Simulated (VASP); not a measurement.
Write the native input for VASP 6.6.1 that does the following.

| Property | Result |
| --- | --- |
| Task | single point |
| Functional | HSE06 |
| Potentials or basis | VASP PAW PBE potentials, release 64 (Zn, Ga_d, O, Al) |
| Cutoff | 520 eV |
| k mesh | 1 × 1 × 1 |
| Occupations | fermi-dirac, width 0.05 eV |
| Spin | no spin polarisation |
| Dipole correction | no |
| Grid for exact exchange (PRECFOCK) | Fast |
| Further INCAR settings | LREAL = Auto; ALGO = Normal; EDIFF = 1e-06; NBANDS = 272 |
| Share of exact exchange | 0.25 |
| Screening parameter | 0.2079 1/Å |

AlZn4Ga7O16:

```xyz
56
Lattice="8.3097 0.0000 0.0000 0.0000 8.3097 0.0000 0.0000 0.0000 8.3097" Properties=species:S:1:pos:R:3 pbc="T T T"
Zn    7.2544    3.1272    3.1303
Zn    3.1319    7.2492    3.1311
Zn    3.1323    3.1274    7.2525
Zn    1.0596    1.0384    1.0401
Zn    7.2528    7.2473    7.2506
Zn    5.1796    5.1923    1.0385
Zn    5.1792    1.0360    5.1951
Zn    1.0596    5.1929    5.1948
Ga    4.1654    8.2927    8.2958
Ga    6.2332    2.0738    8.3085
Ga    6.2335    8.3058    2.0767
Ga    0.0015    4.1512    8.3093
Ga    2.0910    6.2191    8.2956
Ga    0.0016    8.3069    4.1540
Ga    2.0919    2.0879    4.1644
Ga    2.0920    4.1618    2.0905
Ga    4.1662    2.0875    2.0906
Ga    6.2105    6.2248    4.1569
Ga    2.0911    8.2932    6.2220
Ga    6.2105    4.1542    6.2273
Ga    0.0018    6.2293    2.0763
Ga    0.0017    2.0736    6.2319
O     4.2485    0.0883    1.9849
O     6.1420    1.9824    1.9850
O     4.2484    1.9818    0.0914
O     6.1420    0.0865    0.0895
O     0.0987    4.2460    1.9929
O     1.9926    6.1402    1.9771
O     0.0982    6.1343    0.0828
O     1.9933    4.2397    0.0987
O     0.0980    0.0802    6.1372
O     1.9927    1.9743    6.1429
O     0.0991    1.9905    4.2487
O     1.9931    0.0960    4.2427
O     2.1854    2.1765    2.1791
O     4.0807    4.0845    2.2372
O     4.0805    2.2346    4.0872
O     2.2290    4.0763    4.0784
O     4.2184    4.2872    6.0957
O     6.0697    6.1399    6.1427
O     4.2185    6.0930    4.2899
O     6.0711    4.2373    4.2401
O     6.3207    6.3216    2.1717
O     8.2222    8.2141    2.1693
O     8.2071    6.3146    4.0684
O     6.3196    8.2111    4.0615
O     6.3205    2.1691    6.3244
O     8.2075    4.0657    6.3171
O     8.2218    2.1667    8.2166
O     6.3196    4.0588    8.2135
O     2.2292    6.3066    6.3090
O     4.0787    8.1454    6.2988
O     4.0786    6.2959    8.1480
O     2.1839    8.2054    8.2082
Al    4.1477    4.1658    4.1686
Al    4.1471    6.2143    6.2170
```

The input as run:

POSCAR

```
AlZn4Ga7O16
1.0
    8.3096530000      0.0000000000      0.0000000000
    0.0000000000      8.3096530000      0.0000000000
    0.0000000000      0.0000000000      8.3096530000
Zn Ga O Al
8 14 32 2
Direct
    0.8730070000      0.3763380000      0.3767020000
    0.3768930000      0.8723810000      0.3767980000
    0.3769450000      0.3763540000      0.8727810000
    0.1275110000      0.1249650000      0.1251670000
    0.8728120000      0.8721530000      0.8725520000
    0.6233210000      0.6248530000      0.1249800000
    0.6232750000      0.1246770000      0.6251910000
    0.1275180000      0.6249250000      0.6251550000
    0.5012720000      0.9979610000      0.9983300000
    0.7501100000      0.2495690000      0.9998600000
    0.7501470000      0.9995370000      0.2499140000
    0.0001800000      0.4995620000      0.9999570000
    0.2516390000      0.7484180000      0.9983120000
    0.0001910000      0.9996640000      0.4999000000
    0.2517460000      0.2512660000      0.5011570000
    0.2517560000      0.5008400000      0.2515720000
    0.5013660000      0.2512090000      0.2515860000
    0.7473880000      0.7491060000      0.5002530000
    0.2516510000      0.9980190000      0.7487630000
    0.7473850000      0.4999200000      0.7494110000
    0.0002170000      0.7496470000      0.2498680000
    0.0002030000      0.2495400000      0.7499600000
    0.5112680000      0.0106280000      0.2388720000
    0.7391350000      0.2385650000      0.2388820000
    0.5112600000      0.2384930000      0.0109960000
    0.7391390000      0.0104130000      0.0107750000
    0.0118800000      0.5109670000      0.2398300000
    0.2397980000      0.7389190000      0.2379230000
    0.0118210000      0.7382130000      0.0099610000
    0.2398730000      0.5102170000      0.0118800000
    0.0117900000      0.0096520000      0.7385650000
    0.2398090000      0.2375950000      0.7392520000
    0.0119310000      0.2395370000      0.5112970000
    0.2398570000      0.0115520000      0.5105790000
    0.2629940000      0.2619260000      0.2622350000
    0.4910760000      0.4915350000      0.2692270000
    0.4910520000      0.2689210000      0.4918580000
    0.2682440000      0.4905490000      0.4908040000
    0.5076470000      0.5159310000      0.7335630000
    0.7304380000      0.7388910000      0.7392190000
    0.5076630000      0.7332470000      0.5162540000
    0.7306030000      0.5099200000      0.5102590000
    0.7606480000      0.7607560000      0.2613440000
    0.9894710000      0.9885000000      0.2610570000
    0.9876620000      0.7599150000      0.4895940000
    0.7605180000      0.9881360000      0.4887730000
    0.7606170000      0.2610360000      0.7610900000
    0.9877110000      0.4892750000      0.7602110000
    0.9894270000      0.2607440000      0.9887990000
    0.7605110000      0.4884440000      0.9884260000
    0.2682680000      0.7589440000      0.7592320000
    0.4908390000      0.9802350000      0.7580100000
    0.4908220000      0.7576630000      0.9805520000
    0.2628120000      0.9874540000      0.9877960000
    0.4991460000      0.5013240000      0.5016570000
    0.4990710000      0.7478370000      0.7481630000
```

INCAR.step1

```
SYSTEM = AlZn4Ga7O16
ALGO = Normal
EDIFF = 1E-5
ENCUT = 520
GGA = PE
ISIF = 2
ISMEAR = -1
LASPH = .True.
LCHARG = .False.
LREAL = Auto
LUSENCCL = .False.
LWAVE = .True.
NBANDS = 272
NELM = 100
PREC = Accurate
SIGMA = 0.05
```

INCAR.step2

```
SYSTEM = AlZn4Ga7O16
ALGO = Normal
EDIFF = 1E-6
ENCUT = 520
GGA = PE
HFSCREEN = 0.2079
ISIF = 2
ISMEAR = -1
ISTART = 1
LASPH = .True.
LCHARG = .False.
LHFCALC = .True.
LREAL = Auto
LUSENCCL = .False.
LWAVE = .False.
NBANDS = 272
NELM = 100
PREC = Accurate
PRECFOCK = Fast
SIGMA = 0.05
```

KPOINTS

```
k-points
0
Gamma
  1 1 1
  0 0 0
```

Potentials or basis: VASP PAW PBE potentials, release 64 (Zn, Ga_d, O, Al).

The run is started by

```sh
$ cat potpaw_PBE.64/Zn/POTCAR potpaw_PBE.64/Ga_d/POTCAR potpaw_PBE.64/O/POTCAR potpaw_PBE.64/Al/POTCAR > POTCAR
$ cp INCAR.step1 INCAR
$ mpirun -np 1 vasp_gam > vasp.out
$ cp INCAR.step2 INCAR
$ mpirun -np 1 vasp_gam > vasp.out
```

It gave:

| Quantity | Value |
| --- | --- |
| Pressure | -0.1 GPa |
| Largest force | 0.316 eV/Å |
| Band gap on the k mesh | 4.72 eV |

Caveat: the k points lie up to 0.76 Å⁻¹ apart; the PAW data sets were made with another functional, which shifts forces and pressure a little.

It took 5.6 min on 1 × NVIDIA H100 80GB with 1 thread of Intel Xeon 8481C (shared host), peak memory 1.4 GiB.
